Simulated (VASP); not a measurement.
# Ir (Fm-3m) in VASP: notebook, part 2 of 2

VASP 6.6.1. Earlier steps stand in the parts before.

### Step 3. Single point, PBE

This run uses another cell than the first one, of 14.50 Å³/atom.

File INCAR:

```
SYSTEM = Ir
PREC = Accurate ; ENCUT = 500
EDIFF = 1E-6 ; ISMEAR = 1
SIGMA = 0.2 ; LREAL = .FALSE.
LASPH = .TRUE. ; NELM = 120
ALGO = Normal ; ISIF = 2
LWAVE = .FALSE. ; LCHARG = .TRUE.
GGA = PE ; LELF = .TRUE.
LVHAR = .TRUE. ; NBANDS = 10
GGA_COMPAT = .FALSE.
```

File KPOINTS:

```
Automatic mesh
0
G
  18 18 18
  0 0 0
```

File POSCAR:

```
Ir
1.0
    0.0000000000      1.9352439384      1.9352439384
    1.9352439384      0.0000000000      1.9352439384
    1.9352439384      1.9352439384      0.0000000000
Ir
1
Direct
    0.0000000000      0.0000000000      0.0000000000
```

Potentials or basis: VASP PAW PBE potentials, release 64 (Ir).

The run is started by

```bash
cat potpaw_PBE.64/Ir/POTCAR > POTCAR
mpirun -np 1 vasp_std > vasp.out
```

OUTCAR:

```text
SYSTEM = Ir
   PREC = Accurate
   ENCUT = 500
   EDIFF = 1E-6
   ISMEAR = 1
   LREAL = .FALSE.
   LASPH = .TRUE.
   NELM = 120
   ISIF = 2
   GGA = PE

 ion  position               nearest neighbor table
   1  0.000  0.000  0.000-

  LATTYP: Found a face centered cubic cell.
 ALAT       =     3.8704878768

  Lattice vectors:

 A1 = (   0.0000000000,   1.9352439384,   1.9352439384)
 A2 = (   1.9352439384,   0.0000000000,   1.9352439384)
 A3 = (   1.9352439384,   1.9352439384,   0.0000000000)

Analysis of symmetry for initial positions (statically):
=====================================================================
 Subroutine PRICEL returns:
 Original cell was already a primitive cell.

 Routine SETGRP: Setting up the symmetry group for a
 face centered cubic supercell.

 Subroutine GETGRP returns: Found 48 space group operations
 (whereof 48 operations were pure point group operations)
 out of a pool of 48 trial point group operations.

The static configuration has the point symmetry O_h .

Analysis of symmetry for dynamics (positions and initial velocities):
=====================================================================
 Subroutine PRICEL returns:
 Original cell was already a primitive cell.

 Routine SETGRP: Setting up the symmetry group for a
 face centered cubic supercell.

 Subroutine GETGRP returns: Found 48 space group operations
 (whereof 48 operations were pure point group operations)
 out of a pool of 48 trial point group operations.

The dynamic configuration has the point symmetry O_h .

 Subroutine INISYM returns: Found 48 space group operations
 (whereof 48 operations are pure point group operations),
 and found     1 'primitive' translations

----------------------------------------------------------------------------------------

[... 112 lines left out ...]
  Fermi-wavevector in a.u.,A,eV,Ry     =   1.396615  2.639219 26.538609  1.950533
  Thomas-Fermi vector in A             =   2.519952
   LORBIT       =      0    0 simple, 1 ext, 2 COOP (PROOUT), +10 PAW based schemes
   GGA     = PE    functional components
   LHFCALC =     F    Hartree Fock is set to
   AEXX    =    0.0000 exact exchange contribution
   IVDW    =     0    specifies the selected vdW correction
   LEPSILON=     F    determine dielectric tensor
   LRPA    =     F    only Hartree local field effects (RPA)
 non-spin polarized calculation
 Methfessel and Paxton  Order N= 1 SIGMA  =   0.20
  energy-cutoff  :      500.00
  volume of cell :       14.50
 maximum number of plane-waves:       380
   NGX =  9   NGY =  9   NGZ =  9

 number of electron       9.0000000 magnetization

 Free energy of the ion-electron system (eV)
  ---------------------------------------------------
  ext. energy  EPLUGINS =         0.00000000
  ---------------------------------------------------
  free energy    TOTEN  =        -8.85133728 eV

  energy without entropy =       -8.84973496  energy(sigma->0) =       -8.85080317

 E-fermi :  10.0208     XC(G=0): -13.8435

 val. band max:       10.0167234656   @ k =   0.5000   0.2222   0.1111
 cond. band min:      10.0239308606   @ k =   0.3333   0.1111   0.0556
 fundamental gap:      0.0072073950
 Fermi energy:        10.0208184996

 k-point     1 :       0.0000    0.0000    0.0000
  band No.  band energies     occupation
      1      -0.8703      2.00000
      2       6.2450      2.00000
      3       6.2450      2.00000
      4       6.2450      2.00000
      5       8.8314      2.00000
      6       8.8314      2.00000
      7      24.3596      0.00000
      8      29.8016      0.00000
      9      29.8016      0.00000
     10      29.8016      0.00000
[... 287 lines left out ...]
 k-point    24 :      -0.2222    0.0556    0.0000
  band No.  band energies     occupation
      1       1.3020      2.00000
      2       5.6001      2.00000
      3       6.6864      2.00000
      4       6.7755      2.00000
      5       8.5602      2.00000
      6       9.3847      2.00007
      7      24.0439      0.00000
      8      26.8178      0.00000
      9      31.7766      0.00000
     10      33.0144      0.00000

 [... further k-points ...]

------------------------ aborting loop because EDIFF is reached ----------------------------------------

  FORCE on cell =-STRESS in cart. coord.  units (eV):
  Direction    XX          YY          ZZ          XY          YZ          ZX
  --------------------------------------------------------------------------------------
  -------------------------------------------------------------------------------------
  Total        0.0430031      0.0430031      0.0430031     -0.0000000      0.0000000      0.0000000
  in kB        4.7530535      4.7530535      4.7530535     -0.0000000      0.0000000      0.0000000
  external PRESSURE =       4.7530535 kB  Pullay stress =       0.0000000 kB

 VOLUME and BASIS-vectors are now :
 -----------------------------------------------------------------------------
  energy-cutoff  :      500.00
  volume of cell :       14.50
      direct lattice vectors                 reciprocal lattice vectors
     0.000000000  1.935243938  1.935243938    -0.258365362  0.258365362  0.258365362
     1.935243938  0.000000000  1.935243938     0.258365362 -0.258365362  0.258365362
     1.935243938  1.935243938  0.000000000     0.258365362  0.258365362 -0.258365362

 POSITION                                       TOTAL-FORCE (eV/Angst)
 -----------------------------------------------------------------------------------
      0.00000      0.00000      0.00000         0.000000      0.000000      0.000000
 -----------------------------------------------------------------------------------
    total drift:                                0.000000     -0.000000     -0.000000

  FREE ENERGIE OF THE ION-ELECTRON SYSTEM (eV)
  ---------------------------------------------------
  free  energy   TOTEN  =        -8.8513372774 eV

  energy  without entropy=       -8.8497349621  energy(sigma->0) =       -8.85080317
```

OSZICAR:

```text
N       E                     dE             d eps       ncg     rms          rms(c)
DAV:   1     0.457968655263E+02    0.45797E+02   -0.42143E+03  3964   0.787E+02
DAV:   2    -0.857243389232E+01   -0.54369E+02   -0.51521E+02  3992   0.193E+02
DAV:   3    -0.940881262479E+01   -0.83638E+00   -0.83368E+00  4570   0.289E+01
DAV:   4    -0.941622337206E+01   -0.74107E-02   -0.74093E-02  4382   0.251E+00
DAV:   5    -0.941637586677E+01   -0.15249E-03   -0.15249E-03  4448   0.343E-01    0.143E+01
DAV:   6    -0.894009099217E+01    0.47628E+00   -0.86644E-01  4352   0.113E+01    0.575E+00
DAV:   7    -0.885728470958E+01    0.82806E-01   -0.25874E-01  4618   0.570E+00    0.149E+00
DAV:   8    -0.885378730693E+01    0.34974E-02   -0.21745E-03  4216   0.498E-01    0.924E-01
DAV:   9    -0.885133032804E+01    0.24570E-02   -0.16088E-03  4434   0.553E-01    0.126E-02
DAV:  10    -0.885133662581E+01   -0.62978E-05   -0.88514E-06  5284   0.263E-02    0.224E-02
DAV:  11    -0.885133727745E+01   -0.65164E-06   -0.61325E-07  2730   0.931E-03
   1 F= -.88513373E+01 E0= -.88508032E+01  d E =-.160232E-02
```

Wall time 19 s (1 thread of Intel Xeon 8481C, shared host); peak memory 0.15 GiB.

What came out:

| Property | Result |
| --- | --- |
| Free energy | -8.8513 eV |
| Pressure | 0.5 GPa |
| Band gap on the k mesh | zero (an odd number of electrons rules out a gap without spin polarisation) |

Levels at points of the mesh, in eV from the Fermi level:
```csv
k point,band 1,band 2,band 3,band 4,band 5,band 6,band 7,band 8
"(0.00, 0.00, 0.00)",-10.89,-3.78,-3.78,-3.78,-1.19,-1.19,14.34,19.78
"(0.50, 0.00, 0.00)",-7.88,-3.87,-3.87,-0.73,0.82,0.82,6.99,13.88
"(0.50, 0.50, 0.00)",-7.67,-7.11,0.79,1.38,1.38,1.67,10.15,11.56
```

Caveat: spin-orbit coupling is left out, which moves the levels of the heavy elements.
